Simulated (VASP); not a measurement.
# Li2AlO in VASP: further runs

The runs below take Li2AlO through single point, with PBE.

Program: VASP 6.6.1. These are calculated values, not measurements. Logs are shortened: lines on timing, memory, paths and dates and some standing lists are left out, and cuts for length are marked.

**1. The cell of the first run**

It takes space group P4/mmm (No. 123, tetragonal). Conventional cell: a = 2.900 Å, b = 2.900 Å, c = 6.985 Å, α = 90.00°, β = 90.00°, γ = 90.00°. Within 3.0 Å of Li (site symmetry 4mm) lie 1 O at 2.10 Å and 5 Li at 2.78 to 2.90 Å and 4 Al at 2.94 Å. Al (site symmetry 4/mmm) has 4 O at 2.05 Å within 2.7 Å. O (site symmetry 4/mmm) has 4 Al at 2.05 Å and 2 Li at 2.10 Å within 2.7 Å.

The cell was generated, and may not be a known phase.

**2. Single point, PBE**

INCAR reads:

```
PREC     = Accurate       # precision mode
ENCUT    = 750            # plane-wave cutoff, eV
EDIFF    = 1E-6           # SCF threshold, eV
ISMEAR   = 0              # smearing method
SIGMA    = 0.2            # smearing width, eV
LREAL    = F              # projectors in reciprocal space
LASPH    = T              # aspherical terms in the spheres
NELM     = 120            # most SCF steps
ALGO     = Normal         # electronic algorithm
ISIF     = 2              # what is computed and relaxed
LWAVE    = F              # write WAVECAR
LCHARG   = F              # write CHGCAR
GGA      = PE             # functional
NBANDS   = 16             # bands
GGA_COMPAT= F
```

KPOINTS reads:

```
Automatic mesh
0
Gamma
  6 6 4
```

POSCAR reads:

```
Li2AlO
1.0
    2.8996488116      0.0000000000      0.0000000000
    0.0000000000      2.8996488116      0.0000000000
    0.0000000000      0.0000000000      6.9846461770
Li Al O
2 1 1
Direct
    0.0000000000      0.0000000000      0.1991968489
    0.0000000000      0.0000000000      0.8008031511
    0.5000000000      0.5000000000      0.5000000000
    0.0000000000      0.0000000000      0.5000000000
```

Potentials or basis: VASP PAW PBE potentials, release 64 (Li_sv, Al, O).

Command:

```bash
cat potpaw_PBE.64/Li_sv/POTCAR potpaw_PBE.64/Al/POTCAR potpaw_PBE.64/O/POTCAR > POTCAR
mpirun -np 1 vasp_std > vasp.out
```

OUTCAR:

```text
PREC = Accurate
   ENCUT = 750
   EDIFF = 1E-6
   ISMEAR = 0
   LREAL = F
   LASPH = T
   NELM = 120
   ISIF = 2
   GGA = PE

 ion  position               nearest neighbor table
   1  0.000  0.000  0.199-   4 2.10   3 2.94   3 2.94   3 2.94   3 2.94
   2  0.000  0.000  0.801-   4 2.10   3 2.94   3 2.94   3 2.94   3 2.94
   3  0.500  0.500  0.500-   4 2.05   4 2.05   4 2.05   4 2.05   2 2.94   2 2.94   1 2.94   2 2.94
                             1 2.94   1 2.94   2 2.94   1 2.94
   4  0.000  0.000  0.500-   3 2.05   3 2.05   3 2.05   3 2.05   1 2.10   2 2.10

  LATTYP: Found a simple tetragonal cell.
 ALAT       =     2.8996488116
 C/A-ratio  =     2.4087903849

  Lattice vectors:

 A1 = (   2.8996488116,   0.0000000000,   0.0000000000)
 A2 = (   0.0000000000,   2.8996488116,   0.0000000000)
 A3 = (   0.0000000000,   0.0000000000,   6.9846461770)

Analysis of symmetry for initial positions (statically):
=====================================================================
 Subroutine PRICEL returns:
 Original cell was already a primitive cell.

 Routine SETGRP: Setting up the symmetry group for a
 simple tetragonal supercell.

 Subroutine GETGRP returns: Found 16 space group operations
 (whereof 16 operations were pure point group operations)
 out of a pool of 16 trial point group operations.

The static configuration has the point symmetry D_4h.

Analysis of symmetry for dynamics (positions and initial velocities):
=====================================================================
 Subroutine PRICEL returns:
 Original cell was already a primitive cell.

 Routine SETGRP: Setting up the symmetry group for a
 simple tetragonal supercell.

 Subroutine GETGRP returns: Found 16 space group operations
 (whereof 16 operations were pure point group operations)
 out of a pool of 16 trial point group operations.

The dynamic configuration has the point symmetry D_4h.

 Subroutine INISYM returns: Found 16 space group operations
 (whereof 16 operations are pure point group operations),
 and found     1 'primitive' translations

----------------------------------------------------------------------------------------

                                     Primitive cell

  volume of cell :      58.7266

  direct lattice vectors                    reciprocal lattice vectors
     2.899648812  0.000000000  0.000000000     0.344869350  0.000000000  0.000000000
     0.000000000  2.899648812  0.000000000     0.000000000  0.344869350  0.000000000
     0.000000000  0.000000000  6.984646177     0.000000000  0.000000000  0.143171175

  length of vectors
     2.899648812  2.899648812  6.984646177     0.344869350  0.344869350  0.143171175

  position of ions in fractional coordinates (direct lattice)
     0.000000000  0.000000000  0.199196849
     0.000000000  0.000000000  0.800803151
     0.500000000  0.500000000  0.500000000
     0.000000000  0.000000000  0.500000000

  ion indices of the primitive-cell ions
   primitive index   ion index
                 1           1
                 2           2
                 3           3
                 4           4

----------------------------------------------------------------------------------------

 KPOINTS: Automatic mesh

Automatic generation of k-mesh.
 Grid dimensions read from file:
 generate k-points for:    6    6    4

 Generating k-lattice:

  Cartesian coordinates                     Fractional coordinates (reciprocal lattice)
     0.057478225  0.000000000  0.000000000     0.166666667  0.000000000  0.000000000
     0.000000000  0.057478225  0.000000000     0.000000000  0.166666667  0.000000000
     0.000000000  0.000000000  0.035792794     0.000000000  0.000000000  0.250000000

  Length of vectors
     0.057478225  0.057478225  0.035792794

  Shift w.r.t. Gamma in fractional coordinates (k-lattice)
     0.000000000  0.000000000  0.000000000

 Subroutine IBZKPT returns following result:
 ===========================================

 Found     30 irreducible k-points:

 Following reciprocal coordinates:
            Coordinates               Weight
  0.000000  0.000000  0.000000      1.000000
  0.166667  0.000000  0.000000      4.000000
  0.333333  0.000000  0.000000      4.000000
  0.500000  0.000000  0.000000      2.000000
  0.166667  0.166667  0.000000      4.000000
  0.333333  0.166667  0.000000      8.000000
[... 16 lines left out ...]
  0.333333  0.000000  0.500000      4.000000
  0.500000  0.000000  0.500000      2.000000
 [... further k-points ...]
   k-points           NKPTS =     30   k-points in BZ     NKDIM =     30   number of bands    NBANDS=     16
   number of dos      NEDOS =    301   number of ions     NIONS =      4
   total plane-waves  NPLWV =  50176
   dimension x,y,z NGX =    28 NGY =   28 NGZ =   64
   dimension x,y,z NGXF=    56 NGYF=   56 NGZF=  128
   ions per type =               2   1   1
   NGX,Y,Z   is equivalent  to a cutoff of  16.05, 16.05, 15.23 a.u.
   NGXF,Y,Z  is equivalent  to a cutoff of  32.11, 32.11, 30.47 a.u.
 SYSTEM =  unknown system
   PREC   = accura    normal or accurate (medium, high low for compatibility)
   ISTART =      0    job   : 0-new  1-cont  2-samecut
   ICHARG =      2    charge: 1-file 2-atom 10-const
   ISPIN  =      1    spin polarized calculation?
   LNONCOLLINEAR =      F non collinear calculations
   LSORBIT =      F    spin-orbit coupling
   LASPH  =      T    aspherical Exc in radial PAW
   ENCUT  =  750.0 eV  55.12 Ry    7.42 a.u.   6.47  6.47 15.60*2*pi/ulx,y,z
   NELM   =    120;   NELMIN=  2; NELMDL= -5     # of ELM steps
   EDIFF  = 0.1E-05   stopping-criterion for ELM
   LREAL  =      F    real-space projection
   EDIFFG = 0.1E-04   stopping-criterion for IOM
   NSW    =      0    number of steps for IOM
   IBRION =     -1    ionic relax: 0-MD 1-quasi-New 2-CG
   NFREE  =      0    steps in history (QN), initial steepest desc. (CG)
   ISIF   =      2    stress and relaxation
   ISYM   =      2    0-nonsym 1-usesym 2-fastsym
   POTIM  = 0.5000    time-step for ionic-motion
   TEBEG  =    0.0;   TEEND  =   0.0 temperature during run
   PSTRESS=    0.0 pullay stress
   NELECT =      15.0000    total number of electrons
   NUPDOWN=      -1.0000    fix difference up-down
   EMIN   =  10.00;   EMAX   =-10.00  energy-range for DOS
   EFERMI =   0.00;   METHOD = LEGACY
   ISMEAR =     0;   SIGMA  =   0.20  broadening in eV -4-tet -1-fermi 0-gaus
   EFERMI_NEDOS =   21; number of points for ismear=-14 and -15
   IALGO  =     38    algorithm
   IMIX   =      4    mixing-type and parameters
     AMIX     =   0.40;   BMIX     =  1.00
     AMIX_MAG =   1.60;   BMIX_MAG =  1.00
  volume/ion in A,a.u.               =      14.68        99.08
  Fermi-wavevector in a.u.,A,eV,Ry     =   1.038708  1.962874 14.679523  1.078914
  Thomas-Fermi vector in A             =   2.173205
   LORBIT       =      0    0 simple, 1 ext, 2 COOP (PROOUT), +10 PAW based schemes
   GGA     = PE    functional components
   LHFCALC =     F    Hartree Fock is set to
   AEXX    =    0.0000 exact exchange contribution
   IVDW    =     0    specifies the selected vdW correction
   LEPSILON=     F    determine dielectric tensor
   LRPA    =     F    only Hartree local field effects (RPA)
 non-spin polarized calculation
 Gauss-broadening in eV      SIGMA  =   0.20
  energy-cutoff  :      750.00
  volume of cell :       58.73
 maximum number of plane-waves:      2779
 NGX is ok and might be reduce to    28
   NGX = 13   NGY = 13   NGZ = 31

 number of electron      14.9999998 magnetization

 Free energy of the ion-electron system (eV)
  ---------------------------------------------------
  ext. energy  EPLUGINS =         0.00000000
  ---------------------------------------------------
  free energy    TOTEN  =       -15.79158322 eV

  energy without entropy =      -15.75609502  energy(sigma->0) =      -15.77383912

 E-fermi :   3.6404     XC(G=0):  -8.5908

 val. band max:        3.6027772464   @ k =   0.5000   0.3333   0.0000
 cond. band min:       3.6598860066   @ k =   0.5000   0.3333   0.2500
 fundamental gap:      0.0571087602
 Fermi energy:         3.6404131042

 k-point     1 :       0.0000    0.0000    0.0000
  band No.  band energies     occupation
      1     -42.7555      2.00000
      2     -42.7466      2.00000
      3     -17.8049      2.00000
      4      -3.6318      2.00000
      5      -2.1045      2.00000
      6      -2.1045      2.00000
[... 8 lines left out ...]
     15      14.2293      0.00000
     16      14.2293      0.00000

 k-point     2 :       0.1667    0.0000    0.0000
  band No.  band energies     occupation
      1     -42.7526      2.00000
      2     -42.7439      2.00000
      3     -17.6420      2.00000
      4      -3.5791      2.00000
      5      -3.3728      2.00000
      6      -2.0333      2.00000
[... 8 lines left out ...]
     15      14.0766      0.00000
     16      14.6921      0.00000

 k-point     3 :       0.3333    0.0000    0.0000
  band No.  band energies     occupation
      1     -42.7469      2.00000
      2     -42.7383      2.00000
      3     -17.2848      2.00000
      4      -5.4374      2.00000
      5      -2.7427      2.00000
      6      -1.8851      2.00000
[... 8 lines left out ...]
     15      13.4213      0.00000
     16      15.7856      0.00000

 k-point     4 :       0.5000    0.0000    0.0000
  band No.  band energies     occupation
      1     -42.7440      2.00000
      2     -42.7355      2.00000
      3     -17.0869      2.00000
      4      -6.1995      2.00000
      5      -2.3347      2.00000
      6      -1.8076      2.00000
[... 8 lines left out ...]
     15      12.9401      0.00000
     16      15.0193      0.00000

 k-point     5 :       0.1667    0.1667    0.0000
  band No.  band energies     occupation
      1     -42.7498      2.00000
      2     -42.7411      2.00000
      3     -17.4886      2.00000
      4      -3.7295      2.00000
      5      -3.1254      2.00000
      6      -2.9853      2.00000
[... 8 lines left out ...]
     15      12.3732      0.00000
     16      14.3811      0.00000

 k-point     6 :       0.3333    0.1667    0.0000
  band No.  band energies     occupation
      1     -42.7441      2.00000
      2     -42.7357      2.00000
      3     -17.1542      2.00000
      4      -5.2099      2.00000
      5      -2.9295      2.00000
      6      -2.5333      2.00000
[... 8 lines left out ...]
     15      12.0274      0.00000
     16      14.5677      0.00000
[... 267 lines left out ...]
 k-point    21 :       0.0000    0.0000    0.5000
  band No.  band energies     occupation
      1     -42.7552      2.00000
      2     -42.7469      2.00000
      3     -17.8048      2.00000
      4      -3.6483      2.00000
      5      -2.1044      2.00000
      6      -2.1044      2.00000
[... 8 lines left out ...]
     15      14.7116      0.00000
     16      14.7116      0.00000

 k-point    22 :       0.1667    0.0000    0.5000
  band No.  band energies     occupation
      1     -42.7523      2.00000
      2     -42.7441      2.00000
      3     -17.6419      2.00000
      4      -3.5721      2.00000
      5      -3.3873      2.00000
      6      -2.0333      2.00000
[... 8 lines left out ...]
     15      14.2053      0.00000
     16      14.2901      0.00000

 k-point    23 :       0.3333    0.0000    0.5000
  band No.  band energies     occupation
      1     -42.7466      2.00000
      2     -42.7386      2.00000
      3     -17.2848      2.00000
      4      -5.4339      2.00000
      5      -2.7502      2.00000
      6      -1.8850      2.00000
[... 8 lines left out ...]
     15      13.4595      0.00000
     16      15.1612      0.00000

 k-point    24 :       0.5000    0.0000    0.5000
  band No.  band energies     occupation
      1     -42.7438      2.00000
      2     -42.7358      2.00000
      3     -17.0868      2.00000
      4      -6.1969      2.00000
      5      -2.3357      2.00000
      6      -1.8077      2.00000
[... 8 lines left out ...]
     15      12.9461      0.00000
     16      15.8318      0.00000

 [... further k-points ...]
[... 5 lines left out ...]
  --------------------------------------------------------------------------------------
  -------------------------------------------------------------------------------------
  Total       -0.1884548     -0.1884548      0.0749376      0.0000000      0.0000000      0.0000000
  in kB       -5.1414133     -5.1414133      2.0444428      0.0000000      0.0000000      0.0000000
  external PRESSURE =      -2.7461279 kB  Pullay stress =       0.0000000 kB

 VOLUME and BASIS-vectors are now :
 -----------------------------------------------------------------------------
  energy-cutoff  :      750.00
  volume of cell :       58.73
      direct lattice vectors                 reciprocal lattice vectors
     2.899648812  0.000000000  0.000000000     0.344869350  0.000000000  0.000000000
     0.000000000  2.899648812  0.000000000     0.000000000  0.344869350  0.000000000
     0.000000000  0.000000000  6.984646177     0.000000000  0.000000000  0.143171175

 POSITION                                       TOTAL-FORCE (eV/Angst)
 -----------------------------------------------------------------------------------
      0.00000      0.00000      1.39132         0.000000      0.000000      0.000353
      0.00000      0.00000      5.59333         0.000000      0.000000     -0.000353
      1.44982      1.44982      3.49232        -0.000000     -0.000000      0.000000
      0.00000      0.00000      3.49232        -0.000000     -0.000000      0.000000
 -----------------------------------------------------------------------------------
    total drift:                               -0.000000     -0.000000      0.000000

  FREE ENERGIE OF THE ION-ELECTRON SYSTEM (eV)
  ---------------------------------------------------
  free  energy   TOTEN  =       -15.7915832215 eV

  energy  without entropy=      -15.7560950165  energy(sigma->0) =      -15.77383912
```

Wall time 57 s (1 thread of Intel Xeon 8481C, shared host); peak memory 0.23 GiB.

What came out:

* Free energy: -15.7916 eV
* Pressure: -0.3 GPa
* Band gap on the k mesh: zero (an odd number of electrons rules out a gap without spin polarisation)

Caveat: the k points lie up to 0.36 Å⁻¹ apart, too coarse for converged energies and pressures of a metal.

**3. Single point, PBE**

This run uses another cell than the first one, of 15.04 Å³/atom.

INCAR reads:

```
SYSTEM = Li2AlO
  PREC = Accurate
  ENCUT = 750
  EDIFF = 1E-6
  ISMEAR = 0
  SIGMA = 0.2
  LREAL = .FALSE.
  LASPH = .TRUE.
  NELM = 120
  ALGO = Normal
  ISIF = 2
  LWAVE = .FALSE.
  LCHARG = .TRUE.
  GGA = PE
  LELF = .TRUE.
  LVHAR = .TRUE.
  NBANDS = 16
  GGA_COMPAT = .FALSE.
```

KPOINTS reads:

```
regular mesh
0
G
  5 5 6
  0 0 0
```

POSCAR reads:

```
Li2AlO
1.0
    4.8122851871      0.0000000000      0.0000000000
    0.0000000000      4.8122851871      0.0000000000
    0.0000000000      0.0000000000      2.5972033127
Li Al O
2 1 1
Direct
    0.5000000000      0.0000000000      0.0000000000
    0.0000000000      0.5000000000      0.0000000000
    0.0000000000      0.0000000000      0.0000000000
    0.5000000000      0.5000000000      0.5000000000
```

Potentials or basis: VASP PAW PBE potentials, release 64 (Li_sv, Al, O).

Command:

```bash
cat potpaw_PBE.64/Li_sv/POTCAR potpaw_PBE.64/Al/POTCAR potpaw_PBE.64/O/POTCAR > POTCAR
mpirun -np 1 vasp_std > vasp.out
```

It took 32 s on 1 thread of Intel Xeon (Emerald Rapids), shared host; peak memory 0.23 GiB.

Results (log left out):

```
Free energy            : -11.8098 eV
Pressure               : 0.1 GPa
Band gap on the k mesh : zero (an odd number of electrons rules out a gap without spin polarisation)
```

Stress tensor (GPa, compression positive):
```
 0.22  0.00  0.00
 0.00  0.22  0.00
 0.00  0.00 -0.12
```

Levels at points of the mesh, in eV from the Fermi level:
```tsv
k point	band 5	band 6	band 7	band 8	band 9	band 10	band 11	band 12
(0.00, 0.00, 0.00)	-2.88	-2.88	-0.02	-0.02	0.55	3.44	4.53	6.60
(0.00, 0.00, 0.50)	-2.19	-1.11	-1.11	-0.56	2.63	2.63	4.39	5.90
```

Caveat: the k points lie up to 0.40 Å⁻¹ apart, too coarse for converged energies and pressures of a metal.

(Part 1 of 2 ends here.)

The gap in the log of VASP goes by the Fermi energy; the results here count the filled bands.